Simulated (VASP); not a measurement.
# CO2 (Pa-3) in VASP: a series of runs

The runs below take CO2 through electric field gradients, with PBE, PBE+D4.

Everything below comes from runs of VASP 6.6.1. Logs are shortened: lines on timing, memory, paths and dates and some standing lists are left out, and cuts for length are marked.

## 1. The cell of the first run

It takes space group Pa-3 (No. 205, cubic). The conventional cell has a = 5.624 Å, b = 5.624 Å, c = 5.624 Å, α = 90.00°, β = 90.00°, γ = 90.00°. C (site symmetry -3) has 2 O at 1.15 Å within 1.6 Å. Within 1.6 Å of O (site symmetry 3) lie 1 C at 1.15 Å.

## 2. Electric field gradients, PBE

File INCAR:

```
SYSTEM = CO2
PREC = Accurate
ENCUT = 1000
EDIFF = 1E-8
ISMEAR = -1
SIGMA = 0.02
LREAL = .FALSE.
LASPH = .TRUE.
NELM = 120
ALGO = Normal
ISIF = 2
LWAVE = .FALSE.
LCHARG = .FALSE.
GGA = PE
LEFG = .TRUE.
NBANDS = 44
GGA_COMPAT = .FALSE.
```

File KPOINTS:

```
regular mesh
0
G
  4 4 4
  0 0 0
```

File POSCAR:

```
CO2
1.0
    5.6240000000      0.0000000000      0.0000000000
    0.0000000000      5.6240000000      0.0000000000
    0.0000000000      0.0000000000      5.6240000000
C O
4 8
Direct
    0.0000000000      0.0000000000      0.0000000000
    0.5000000000      0.0000000000      0.5000000000
    0.5000000000      0.5000000000      0.0000000000
    0.0000000000      0.5000000000      0.5000000000
    0.1185000000      0.1185000000      0.1185000000
    0.3815000000      0.8815000000      0.6185000000
    0.6185000000      0.3815000000      0.8815000000
    0.8815000000      0.6185000000      0.3815000000
    0.8815000000      0.8815000000      0.8815000000
    0.6185000000      0.1185000000      0.3815000000
    0.3815000000      0.6185000000      0.1185000000
    0.1185000000      0.3815000000      0.6185000000
```

Potentials or basis: VASP PAW PBE potentials, release 64 (C_h, O_h).

The run is started by

```bash
> cat potpaw_PBE.64/C_h/POTCAR potpaw_PBE.64/O_h/POTCAR > POTCAR
> mpirun -np 1 vasp_std > vasp.out
```

OUTCAR:

```text
SYSTEM = CO2
   PREC = Accurate
   ENCUT = 1000
   EDIFF = 1E-8
   ISMEAR = -1
   LREAL = .FALSE.
   LASPH = .TRUE.
   NELM = 120
   ISIF = 2
   GGA = PE

 ion  position               nearest neighbor table
   1  0.000  0.000  0.000-   5 1.15   9 1.15
   2  0.500  0.000  0.500-   6 1.15  10 1.15
   3  0.500  0.500  0.000-   7 1.15  11 1.15
   4  0.000  0.500  0.500-   8 1.15  12 1.15
   5  0.118  0.118  0.118-   1 1.15
   6  0.382  0.882  0.618-   2 1.15
   7  0.618  0.382  0.882-   3 1.15
   8  0.882  0.618  0.382-   4 1.15
   9  0.882  0.882  0.882-   1 1.15
  10  0.618  0.118  0.382-   2 1.15
  11  0.382  0.618  0.118-   3 1.15
  12  0.118  0.382  0.618-   4 1.15

  LATTYP: Found a simple cubic cell.
 ALAT       =     5.6240000000

  Lattice vectors:

 A1 = (   5.6240000000,   0.0000000000,   0.0000000000)
 A2 = (   0.0000000000,   5.6240000000,   0.0000000000)
 A3 = (   0.0000000000,   0.0000000000,   5.6240000000)

Analysis of symmetry for initial positions (statically):
=====================================================================
 Subroutine PRICEL returns:
 Original cell was already a primitive cell.

 Routine SETGRP: Setting up the symmetry group for a
 simple cubic supercell.

 Subroutine GETGRP returns: Found 24 space group operations
 (whereof  6 operations were pure point group operations)
 out of a pool of 48 trial point group operations.

The static configuration has the point symmetry S_6 .
 The point group associated with its full space group is T_h .

Analysis of symmetry for dynamics (positions and initial velocities):
=====================================================================
 Subroutine PRICEL returns:
 Original cell was already a primitive cell.

 Routine SETGRP: Setting up the symmetry group for a
 simple cubic supercell.

 Subroutine GETGRP returns: Found 24 space group operations
 (whereof  6 operations were pure point group operations)
 out of a pool of 48 trial point group operations.

The dynamic configuration has the point symmetry S_6 .
 The point group associated with its full space group is T_h .

 Subroutine INISYM returns: Found 24 space group operations
 (whereof  6 operations are pure point group operations),
 and found     1 'primitive' translations

----------------------------------------------------------------------------------------

                                     Primitive cell

  volume of cell :     177.8836

  direct lattice vectors                    reciprocal lattice vectors
     5.624000000  0.000000000  0.000000000     0.177809388  0.000000000  0.000000000
     0.000000000  5.624000000  0.000000000     0.000000000  0.177809388  0.000000000
     0.000000000  0.000000000  5.624000000     0.000000000  0.000000000  0.177809388

  length of vectors
     5.624000000  5.624000000  5.624000000     0.177809388  0.177809388  0.177809388

  position of ions in fractional coordinates (direct lattice)
     0.000000000  0.000000000  0.000000000
     0.500000000  0.000000000  0.500000000
     0.500000000  0.500000000  0.000000000
     0.000000000  0.500000000  0.500000000
     0.118500000  0.118500000  0.118500000
     0.381500000  0.881500000  0.618500000
     0.618500000  0.381500000  0.881500000
     0.881500000  0.618500000  0.381500000
     0.881500000  0.881500000  0.881500000
     0.618500000  0.118500000  0.381500000
     0.381500000  0.618500000  0.118500000
     0.118500000  0.381500000  0.618500000

  ion indices of the primitive-cell ions
   primitive index   ion index
                 1           1
                 2           2
                 3           3
                 4           4
                 5           5
[... 83 lines left out ...]
   IMIX   =      4    mixing-type and parameters
     AMIX     =   0.40;   BMIX     =  1.00
     AMIX_MAG =   1.60;   BMIX_MAG =  1.00
  volume/ion in A,a.u.               =      14.82       100.03
  Fermi-wavevector in a.u.,A,eV,Ry     =   1.164366  2.200333 18.446073  1.355748
  Thomas-Fermi vector in A             =   2.300905
   LORBIT       =      0    0 simple, 1 ext, 2 COOP (PROOUT), +10 PAW based schemes
   GGA     = PE    functional components
   LHFCALC =     F    Hartree Fock is set to
   AEXX    =    0.0000 exact exchange contribution
   IVDW    =     0    specifies the selected vdW correction
   LEPSILON=     F    determine dielectric tensor
   LRPA    =     F    only Hartree local field effects (RPA)
 non-spin polarized calculation
  energy-cutoff  :     1000.00
  volume of cell :      177.88
 maximum number of plane-waves:     12893
 NGX is ok and might be reduce to    60

 number of electron      63.9999994 magnetization

 Free energy of the ion-electron system (eV)
  ---------------------------------------------------
  ext. energy  EPLUGINS =         0.00000000
  ---------------------------------------------------
  free energy    TOTEN  =       -93.10783721 eV

  energy without entropy =      -93.10783721  energy(sigma->0) =      -93.10783721

 E-fermi :  -2.7626     XC(G=0):  -7.8280

 val. band max:       -3.2056932334   @ k =   0.0000   0.0000   0.0000
 cond. band min:       3.7103091029   @ k =   0.0000   0.0000   0.0000
 fundamental gap:      6.9160023363
 Fermi energy:        -2.7626350587

 k-point     1 :       0.0000    0.0000    0.0000
  band No.  band energies     occupation
      1     -23.8436      2.00000
      2     -23.6467      2.00000
      3     -23.6467      2.00000
      4     -23.6467      2.00000
      5     -22.7198      2.00000
      6     -22.7198      2.00000
[... 506 lines left out ...]
     43       6.6472      0.00000
     44       6.6472      0.00000

------------------------ aborting loop because EDIFF is reached ----------------------------------------

  FORCE on cell =-STRESS in cart. coord.  units (eV):
  Direction    XX          YY          ZZ          XY          YZ          ZX
  --------------------------------------------------------------------------------------
  -------------------------------------------------------------------------------------
  Total        6.1258991      6.1258991      6.1258991     -0.0000000      0.0000000     -0.0000000
  in kB       55.1752722     55.1752722     55.1752722     -0.0000000      0.0000000     -0.0000000
  external PRESSURE =      55.1752722 kB  Pullay stress =       0.0000000 kB

 VOLUME and BASIS-vectors are now :
 -----------------------------------------------------------------------------
  energy-cutoff  :     1000.00
  volume of cell :      177.88
      direct lattice vectors                 reciprocal lattice vectors
     5.624000000  0.000000000  0.000000000     0.177809388  0.000000000  0.000000000
     0.000000000  5.624000000  0.000000000     0.000000000  0.177809388  0.000000000
     0.000000000  0.000000000  5.624000000     0.000000000  0.000000000  0.177809388

 POSITION                                       TOTAL-FORCE (eV/Angst)
 -----------------------------------------------------------------------------------
      0.00000      0.00000      0.00000         0.000000      0.000000      0.000000
      2.81200      0.00000      2.81200         0.000000      0.000000      0.000000
      2.81200      2.81200      0.00000         0.000000      0.000000      0.000000
      0.00000      2.81200      2.81200         0.000000      0.000000      0.000000
      0.66644      0.66644      0.66644         0.903533      0.903533      0.903533
      2.14556      4.95756      3.47844        -0.903533     -0.903533      0.903533
      3.47844      2.14556      4.95756         0.903533     -0.903533     -0.903533
      4.95756      3.47844      2.14556        -0.903533      0.903533     -0.903533
      4.95756      4.95756      4.95756        -0.903533     -0.903533     -0.903533
      3.47844      0.66644      2.14556         0.903533      0.903533     -0.903533
      2.14556      3.47844      0.66644        -0.903533      0.903533      0.903533
      0.66644      2.14556      3.47844         0.903533     -0.903533      0.903533
 -----------------------------------------------------------------------------------
    total drift:                               -0.000000     -0.000000      0.000000

  FREE ENERGIE OF THE ION-ELECTRON SYSTEM (eV)
  ---------------------------------------------------
  free  energy   TOTEN  =       -93.1078372117 eV

  energy  without entropy=      -93.1078372117  energy(sigma->0) =      -93.10783721

 Electric field gradients (V/A^2)
---------------------------------------------------------------------
 ion       V_xx      V_yy      V_zz      V_xy      V_xz      V_yz
---------------------------------------------------------------------
   1      -0.000     0.000    -0.000   -25.953   -25.953   -25.953
   2      -0.000     0.000     0.000   -25.953    25.953    25.953
   3      -0.000     0.000    -0.000    25.953    25.953   -25.953
   4      -0.000     0.000     0.000    25.953   -25.953    25.953
   5      -0.000    -0.000     0.000    30.270    30.270    30.270
   6      -0.000    -0.000     0.000    30.270   -30.270   -30.270
   7      -0.000    -0.000     0.000   -30.270   -30.270    30.270
   8      -0.000    -0.000     0.000   -30.270    30.270   -30.270
   9      -0.000    -0.000     0.000    30.270    30.270    30.270
  10      -0.000    -0.000     0.000    30.270   -30.270   -30.270
  11      -0.000    -0.000     0.000   -30.270   -30.270    30.270
  12      -0.000    -0.000     0.000   -30.270    30.270   -30.270
---------------------------------------------------------------------

 Electric field gradients after diagonalization (V/A^2)
 (convention: |V_zz| > |V_xx| > |V_yy|)
----------------------------------------------------------------------
 ion       V_xx      V_yy      V_zz     asymmetry (V_yy - V_xx)/ V_zz
----------------------------------------------------------------------
   1      25.953    25.953   -51.906       0.000
   2      25.953    25.953   -51.906       0.000
   3      25.953    25.953   -51.906       0.000
   4      25.953    25.953   -51.906       0.000
   5     -30.270   -30.270    60.540       0.000
   6     -30.270   -30.270    60.540       0.000
   7     -30.270   -30.270    60.540       0.000
   8     -30.270   -30.270    60.540       0.000
   9     -30.270   -30.270    60.540       0.000
  10     -30.270   -30.270    60.540       0.000
  11     -30.270   -30.270    60.540       0.000
  12     -30.270   -30.270    60.540       0.000
----------------------------------------------------------------------

           NMR quadrupolar parameters

 Cq : quadrupolar parameter    Cq=e*Q*V_zz/h
 eta: asymmetry parameters     (V_yy - V_xx)/ V_zz
 Q  : nuclear electric quadrupole moment in mb (millibarn)
----------------------------------------------------------------------
 ion       Cq(MHz)       eta       Q (mb)
----------------------------------------------------------------------
   1      -0.126       0.000       1.000
   2      -0.126       0.000       1.000
   3      -0.126       0.000       1.000
   4      -0.126       0.000       1.000
   5       0.146       0.000       1.000
   6       0.146       0.000       1.000
   7       0.146       0.000       1.000
   8       0.146       0.000       1.000
   9       0.146       0.000       1.000
  10       0.146       0.000       1.000
  11       0.146       0.000       1.000
  12       0.146       0.000       1.000
----------------------------------------------------------------------
```

Wall time 4.6 min (1 thread of AMD EPYC 7R43 (Zen 3), shared host); peak memory 0.56 GiB.

Results:

- Free energy: -93.1078 eV
- Pressure: 5.5 GPa
- Largest force: 1.565 eV/Å
- Band gap on the k mesh: 6.92 eV
- Largest electric field gradient by atom: C -51.9; O +60.5 V/Å²

Forces on the atoms (eV/Å):
```
C    0.000  0.000  0.000
C    0.000  0.000  0.000
C    0.000  0.000  0.000
C    0.000  0.000  0.000
O    0.904  0.904  0.904
O   -0.904 -0.904  0.904
O    0.904 -0.904 -0.904
O   -0.904  0.904 -0.904
O   -0.904 -0.904 -0.904
O    0.904  0.904 -0.904
O   -0.904  0.904  0.904
O    0.904 -0.904  0.904
```

Levels at points of the mesh, in eV from the valence-band top:
| k point | band 30 | band 31 | band 32 | band 33 | band 34 | band 35 |
| --- | --- | --- | --- | --- | --- | --- |
| (0.00, 0.00, 0.00) | -0.19 | 0.00 | 0.00 | 6.92 | 8.31 | 8.31 |
| (0.50, 0.00, 0.00) | -0.28 | -0.07 | -0.07 | 8.24 | 8.24 | 8.36 |
| (0.50, 0.50, 0.00) | -0.26 | -0.26 | -0.26 | 8.22 | 8.22 | 8.22 |
| (0.50, 0.50, 0.50) | -0.30 | -0.30 | -0.30 | 8.25 | 8.25 | 8.25 |

Electric field gradients, principal values (V/Å²):
| atom | least | middle | greatest (by size) |
| --- | --- | --- | --- |
| 1 C | 25.953 | 25.953 | -51.906 |
| 2 C | 25.953 | 25.953 | -51.906 |
| 3 C | 25.953 | 25.953 | -51.906 |
| 4 C | 25.953 | 25.953 | -51.906 |
| 5 O | -30.270 | -30.270 | 60.540 |
| 6 O | -30.270 | -30.270 | 60.540 |
| 7 O | -30.270 | -30.270 | 60.540 |
| 8 O | -30.270 | -30.270 | 60.540 |
| 9 O | -30.270 | -30.270 | 60.540 |
| 10 O | -30.270 | -30.270 | 60.540 |
| 11 O | -30.270 | -30.270 | 60.540 |
| 12 O | -30.270 | -30.270 | 60.540 |

Caveat: the cell stands under pressure; this functional lacks dispersion, which holds the molecules together, so the pressure and a relaxed volume are unreliable; without QUAD_EFG the Cq values of the log hold for a quadrupole moment of 1 mb, not for the nuclei; forces of over 1 eV/Å act on the atoms, so gaps and moduli don't describe the material at rest. A hybrid or GW would open this gap; PBE tends to underestimate it.

[end of part 1 of 2]
